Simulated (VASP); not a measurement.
# Tl2S (Fm-3m) in VASP: single point with LDA

Aim: the single point of Tl2S with LDA.

Program: VASP 6.6.1. These are calculated values, not measurements. Logs are shortened: lines on timing, memory, paths and dates and some standing lists are left out, and cuts for length are marked.

### 1 The cell of the first run

It takes space group Fm-3m (No. 225, cubic). Conventional cell: a = 6.956 Å, b = 6.956 Å, c = 6.956 Å, α = 90.00°, β = 90.00°, γ = 90.00°. S (site symmetry m-3m) has 8 Tl at 3.01 Å within 4.0 Å. Tl (site symmetry -43m) has 4 S at 3.01 Å and 6 Tl at 3.48 Å within 4.0 Å.

### 2 Single point, LDA (28.05 Å³/atom)

File INCAR:

```
PREC = Accurate
ENCUT = 500
EDIFF = 1E-6
ISMEAR = 0
SIGMA = 0.02
LREAL = F
LASPH = T
NELM = 120
ALGO = Normal
ISIF = 2
LWAVE = F
LCHARG = F
GGA = CA
NBANDS = 23
GGA_COMPAT = F
```

File KPOINTS:

```
regular mesh
0
Gamma
  10 10 10
```

File POSCAR:

```
Tl2S
1.0
    0.0000000000      3.4781000000      3.4781000000
    3.4781000000      0.0000000000      3.4781000000
    3.4781000000      3.4781000000      0.0000000000
S Tl
1 2
Direct
    0.0000000000      0.0000000000      0.0000000000
    0.2500000000      0.2500000000      0.2500000000
    0.7500000000      0.7500000000      0.7500000000
```

Potentials or basis: VASP PAW LDA potentials, release 64 (S, Tl_d).

Started as:

```
$ cat potpaw_LDA.64/S/POTCAR potpaw_LDA.64/Tl_d/POTCAR > POTCAR
$ mpirun -np 1 vasp_std > vasp.out
```

OUTCAR:

```text
PREC = Accurate
   ENCUT = 500
   EDIFF = 1E-6
   ISMEAR = 0
   LREAL = F
   LASPH = T
   NELM = 120
   ISIF = 2
   GGA = CA

 ion  position               nearest neighbor table
   1  0.000  0.000  0.000-   2 3.01   3 3.01   3 3.01   3 3.01   3 3.01   2 3.01   2 3.01   2 3.01

   2  0.250  0.250  0.250-   1 3.01   1 3.01   1 3.01   1 3.01   3 3.48   3 3.48   3 3.48   3 3.48
                             3 3.48   3 3.48
   3  0.750  0.750  0.750-   1 3.01   1 3.01   1 3.01   1 3.01   2 3.48   2 3.48   2 3.48   2 3.48
                             2 3.48   2 3.48

  LATTYP: Found a face centered cubic cell.
 ALAT       =     6.9562000000

  Lattice vectors:

 A1 = (   0.0000000000,   3.4781000000,   3.4781000000)
 A2 = (   3.4781000000,   0.0000000000,   3.4781000000)
 A3 = (   3.4781000000,   3.4781000000,   0.0000000000)

Analysis of symmetry for initial positions (statically):
=====================================================================
 Subroutine PRICEL returns:
 Original cell was already a primitive cell.

 Routine SETGRP: Setting up the symmetry group for a
 face centered cubic supercell.

 Subroutine GETGRP returns: Found 48 space group operations
 (whereof 48 operations were pure point group operations)
 out of a pool of 48 trial point group operations.

The static configuration has the point symmetry O_h .

Analysis of symmetry for dynamics (positions and initial velocities):
=====================================================================
 Subroutine PRICEL returns:
 Original cell was already a primitive cell.

 Routine SETGRP: Setting up the symmetry group for a
 face centered cubic supercell.

 Subroutine GETGRP returns: Found 48 space group operations
 (whereof 48 operations were pure point group operations)
 out of a pool of 48 trial point group operations.

The dynamic configuration has the point symmetry O_h .

 Subroutine INISYM returns: Found 48 space group operations
 (whereof 48 operations are pure point group operations),
 and found     1 'primitive' translations

----------------------------------------------------------------------------------------

                                     Primitive cell

  volume of cell :      84.1504

  direct lattice vectors                    reciprocal lattice vectors
     0.000000000  3.478100000  3.478100000    -0.143756649  0.143756649  0.143756649
     3.478100000  0.000000000  3.478100000     0.143756649 -0.143756649  0.143756649
     3.478100000  3.478100000  0.000000000     0.143756649  0.143756649 -0.143756649

  length of vectors
     4.918776191  4.918776191  4.918776191     0.248993820  0.248993820  0.248993820

  position of ions in fractional coordinates (direct lattice)
     0.000000000  0.000000000  0.000000000
     0.250000000  0.250000000  0.250000000
     0.750000000  0.750000000  0.750000000

  ion indices of the primitive-cell ions
   primitive index   ion index
                 1           1
                 2           2
                 3           3

----------------------------------------------------------------------------------------

 KPOINTS: regular mesh

Automatic generation of k-mesh.
 Grid dimensions read from file:
 generate k-points for:   10   10   10

 Generating k-lattice:

  Cartesian coordinates                     Fractional coordinates (reciprocal lattice)
    -0.014375665  0.014375665  0.014375665     0.100000000  0.000000000  0.000000000
     0.014375665 -0.014375665  0.014375665     0.000000000  0.100000000  0.000000000
     0.014375665  0.014375665 -0.014375665     0.000000000  0.000000000  0.100000000

  Length of vectors
     0.024899382  0.024899382  0.024899382

  Shift w.r.t. Gamma in fractional coordinates (k-lattice)
     0.000000000  0.000000000  0.000000000

 Subroutine IBZKPT returns following result:
 ===========================================

 Found     47 irreducible k-points:

 Following reciprocal coordinates:
            Coordinates               Weight
  0.000000  0.000000  0.000000      1.000000
  0.100000  0.000000  0.000000      8.000000
  0.200000  0.000000  0.000000      8.000000
  0.300000  0.000000  0.000000      8.000000
  0.400000  0.000000  0.000000      8.000000
  0.500000  0.000000  0.000000      4.000000
[... 16 lines left out ...]
  0.300000  0.300000  0.000000      6.000000
  0.400000  0.300000  0.000000     24.000000
 [... further k-points ...]
   k-points           NKPTS =     47   k-points in BZ     NKDIM =     47   number of bands    NBANDS=     23
   number of dos      NEDOS =    301   number of ions     NIONS =      3
   total plane-waves  NPLWV =  46656
   dimension x,y,z NGX =    36 NGY =   36 NGZ =   36
   dimension x,y,z NGXF=    72 NGYF=   72 NGZF=   72
   ions per type =               1   2
   NGX,Y,Z   is equivalent  to a cutoff of  12.17, 12.17, 12.17 a.u.
   NGXF,Y,Z  is equivalent  to a cutoff of  24.33, 24.33, 24.33 a.u.
 SYSTEM =  unknown system
   PREC   = accura    normal or accurate (medium, high low for compatibility)
   ISTART =      0    job   : 0-new  1-cont  2-samecut
   ICHARG =      2    charge: 1-file 2-atom 10-const
   ISPIN  =      1    spin polarized calculation?
   LNONCOLLINEAR =      F non collinear calculations
   LSORBIT =      F    spin-orbit coupling
   LASPH  =      T    aspherical Exc in radial PAW
   ENCUT  =  500.0 eV  36.75 Ry    6.06 a.u.   8.97  8.97  8.97*2*pi/ulx,y,z
   NELM   =    120;   NELMIN=  2; NELMDL= -5     # of ELM steps
   EDIFF  = 0.1E-05   stopping-criterion for ELM
   LREAL  =      F    real-space projection
   EDIFFG = 0.1E-04   stopping-criterion for IOM
   NSW    =      0    number of steps for IOM
   IBRION =     -1    ionic relax: 0-MD 1-quasi-New 2-CG
   NFREE  =      0    steps in history (QN), initial steepest desc. (CG)
   ISIF   =      2    stress and relaxation
   ISYM   =      2    0-nonsym 1-usesym 2-fastsym
   POTIM  = 0.5000    time-step for ionic-motion
   TEBEG  =    0.0;   TEEND  =   0.0 temperature during run
   PSTRESS=    0.0 pullay stress
   NELECT =      32.0000    total number of electrons
   NUPDOWN=      -1.0000    fix difference up-down
   EMIN   =  10.00;   EMAX   =-10.00  energy-range for DOS
   EFERMI =   0.00;   METHOD = LEGACY
   ISMEAR =     0;   SIGMA  =   0.02  broadening in eV -4-tet -1-fermi 0-gaus
   EFERMI_NEDOS =   21; number of points for ismear=-14 and -15
   IALGO  =     38    algorithm
   IMIX   =      4    mixing-type and parameters
     AMIX     =   0.40;   BMIX     =  1.00
     AMIX_MAG =   1.60;   BMIX_MAG =  1.00
  volume/ion in A,a.u.               =      28.05       189.29
  Fermi-wavevector in a.u.,A,eV,Ry     =   1.186058  2.241325 19.139787  1.406735
  Thomas-Fermi vector in A             =   2.322239
   LORBIT       =      0    0 simple, 1 ext, 2 COOP (PROOUT), +10 PAW based schemes
   GGA     = CA    functional components
   LHFCALC =     F    Hartree Fock is set to
   AEXX    =    0.0000 exact exchange contribution
   IVDW    =     0    specifies the selected vdW correction
   LEPSILON=     F    determine dielectric tensor
   LRPA    =     F    only Hartree local field effects (RPA)
 non-spin polarized calculation
 Gauss-broadening in eV      SIGMA  =   0.02
  energy-cutoff  :      500.00
  volume of cell :       84.15
 maximum number of plane-waves:      2162
   NGX = 17   NGY = 17   NGZ = 17

 number of electron      31.9999991 magnetization

 Free energy of the ion-electron system (eV)
  ---------------------------------------------------
  ext. energy  EPLUGINS =         0.00000000
  ---------------------------------------------------
  free energy    TOTEN  =       -10.96237493 eV

  energy without entropy =      -10.96222930  energy(sigma->0) =      -10.96230212

 E-fermi :   5.1454     XC(G=0):  -9.7976

 val. band max:        5.1032584075   @ k =  -0.4000   0.4000   0.0000
 cond. band min:       5.1545428052   @ k =  -0.4000   0.4000   0.0000
 fundamental gap:      0.0512843977
 Fermi energy:         5.1453708952

 k-point     1 :       0.0000    0.0000    0.0000
  band No.  band energies     occupation
      1      -7.9240      2.00000
      2      -6.4546      2.00000
      3      -6.4546      2.00000
      4      -6.3438      2.00000
      5      -6.3438      2.00000
      6      -6.3438      2.00000
[... 15 lines left out ...]
     22      10.8266      0.00000
     23      12.4170      0.00000

 k-point     2 :       0.1000    0.0000    0.0000
  band No.  band energies     occupation
      1      -7.9034      2.00000
      2      -6.4394      2.00000
      3      -6.4394      2.00000
      4      -6.3309      2.00000
      5      -6.3309      2.00000
      6      -6.3054      2.00000
[... 15 lines left out ...]
     22      10.4676      0.00000
     23      13.0561      0.00000

 k-point     3 :       0.2000    0.0000    0.0000
  band No.  band energies     occupation
      1      -7.8515      2.00000
      2      -6.3949      2.00000
      3      -6.3949      2.00000
      4      -6.2942      2.00000
      5      -6.2942      2.00000
      6      -6.1956      2.00000
[... 15 lines left out ...]
     22      10.0751      0.00000
     23      14.1264      0.00000

 k-point     4 :       0.3000    0.0000    0.0000
  band No.  band energies     occupation
      1      -7.7922      2.00000
      2      -6.3238      2.00000
      3      -6.3238      2.00000
      4      -6.2394      2.00000
      5      -6.2394      2.00000
      6      -6.0818      2.00000
[... 15 lines left out ...]
     22      10.3199      0.00000
     23      13.7594      0.00000

 k-point     5 :       0.4000    0.0000    0.0000
  band No.  band energies     occupation
      1      -7.7481      2.00000
      2      -6.2333      2.00000
      3      -6.2333      2.00000
      4      -6.1745      2.00000
      5      -6.1745      2.00000
      6      -6.0729      2.00000
[... 15 lines left out ...]
     22      10.1262      0.00000
     23      13.6437      0.00000

 k-point     6 :       0.5000    0.0000    0.0000
  band No.  band energies     occupation
      1      -7.7322      2.00000
      2      -6.1655      2.00000
      3      -6.1655      2.00000
      4      -6.1126      2.00000
      5      -6.1126      2.00000
      6      -6.0820      2.00000
[... 15 lines left out ...]
     22      10.3514      0.00000
     23      13.1638      0.00000

 k-point     7 :       0.1000    0.1000    0.0000
  band No.  band energies     occupation
      1      -7.8970      2.00000
      2      -6.4507      2.00000
      3      -6.4203      2.00000
      4      -6.3185      2.00000
      5      -6.3185      2.00000
      6      -6.3075      2.00000
[... 353 lines left out ...]
     22      11.9984      0.00000
     23      13.3718      0.00000

 k-point    21 :      -0.3000    0.2000    0.0000
  band No.  band energies     occupation
      1      -7.7401      2.00000
      2      -6.3362      2.00000
      3      -6.2215      2.00000
      4      -6.1244      2.00000
      5      -6.1233      2.00000
      6      -6.1071      2.00000
[... 15 lines left out ...]
     22      12.5858      0.00000
     23      12.8283      0.00000

 k-point    22 :      -0.2000    0.2000    0.0000
  band No.  band energies     occupation
      1      -7.7772      2.00000
      2      -6.3780      2.00000
      3      -6.2719      2.00000
      4      -6.2230      2.00000
      5      -6.1721      2.00000
      6      -6.0967      2.00000
[... 15 lines left out ...]
     22      12.6316      0.00000
     23      12.9195      0.00000

 k-point    23 :       0.3000    0.3000    0.0000
  band No.  band energies     occupation
      1      -7.7707      2.00000
      2      -6.4279      2.00000
      3      -6.2463      2.00000
      4      -6.1645      2.00000
      5      -6.1645      2.00000
      6      -6.0726      2.00000
[... 15 lines left out ...]
     22      12.1610      0.00000
     23      12.8523      0.00000

 k-point    24 :       0.4000    0.3000    0.0000
  band No.  band energies     occupation
      1      -7.7438      2.00000
      2      -6.4077      2.00000
      3      -6.1939      2.00000
      4      -6.1530      2.00000
      5      -6.1289      2.00000
      6      -6.1229      2.00000
[... 15 lines left out ...]
     22      11.8470      0.00000
     23      12.8394      0.00000

 [... further k-points ...]

------------------------ aborting loop because EDIFF is reached ----------------------------------------

  FORCE on cell =-STRESS in cart. coord.  units (eV):
  Direction    XX          YY          ZZ          XY          YZ          ZX
  --------------------------------------------------------------------------------------
  -------------------------------------------------------------------------------------
  Total        0.6459816      0.6459816      0.6459816      0.0000000     -0.0000000     -0.0000000
  in kB       12.2991344     12.2991344     12.2991344      0.0000000     -0.0000000     -0.0000000
  external PRESSURE =      12.2991344 kB  Pullay stress =       0.0000000 kB

 VOLUME and BASIS-vectors are now :
 -----------------------------------------------------------------------------
  energy-cutoff  :      500.00
  volume of cell :       84.15
      direct lattice vectors                 reciprocal lattice vectors
     0.000000000  3.478100000  3.478100000    -0.143756649  0.143756649  0.143756649
     3.478100000  0.000000000  3.478100000     0.143756649 -0.143756649  0.143756649
     3.478100000  3.478100000  0.000000000     0.143756649  0.143756649 -0.143756649

 POSITION                                       TOTAL-FORCE (eV/Angst)
 -----------------------------------------------------------------------------------
      0.00000      0.00000      0.00000        -0.000000     -0.000000      0.000000
      1.73905      1.73905      1.73905         0.000000      0.000000     -0.000000
      5.21715      5.21715      5.21715         0.000000     -0.000000      0.000000
 -----------------------------------------------------------------------------------
    total drift:                                0.000000      0.000000      0.000000

  FREE ENERGIE OF THE ION-ELECTRON SYSTEM (eV)
  ---------------------------------------------------
  free  energy   TOTEN  =       -10.9623749337 eV

  energy  without entropy=      -10.9622292980  energy(sigma->0) =      -10.96230212
```

It took 56 s on 1 thread of Intel Xeon 8481C, shared host; peak memory 0.21 GiB.

What came out:

- Free energy: -10.9624 eV
- Pressure: 1.2 GPa
- Band gap on the k mesh: zero (filled and empty bands touch)

Levels at points of the mesh, in eV from the Fermi level:
```csv
k point,band 13,band 14,band 15,band 16,band 17,band 18,band 19,band 20
"(0.00, 0.00, 0.00)",-2.53,-2.32,-2.32,-2.32,0.83,0.83,0.83,5.68
"(0.50, 0.00, 0.00)",-5.34,-2.85,-2.85,0.01,1.82,1.82,2.92,4.64
"(0.50, 0.50, 0.00)",-4.61,-3.83,-3.83,-0.84,0.42,3.54,3.54,6.18
```

Caveat: spin-orbit coupling is left out, which moves the levels of the heavy elements.

The gap in the log of VASP goes by the Fermi energy; the results here count the filled bands.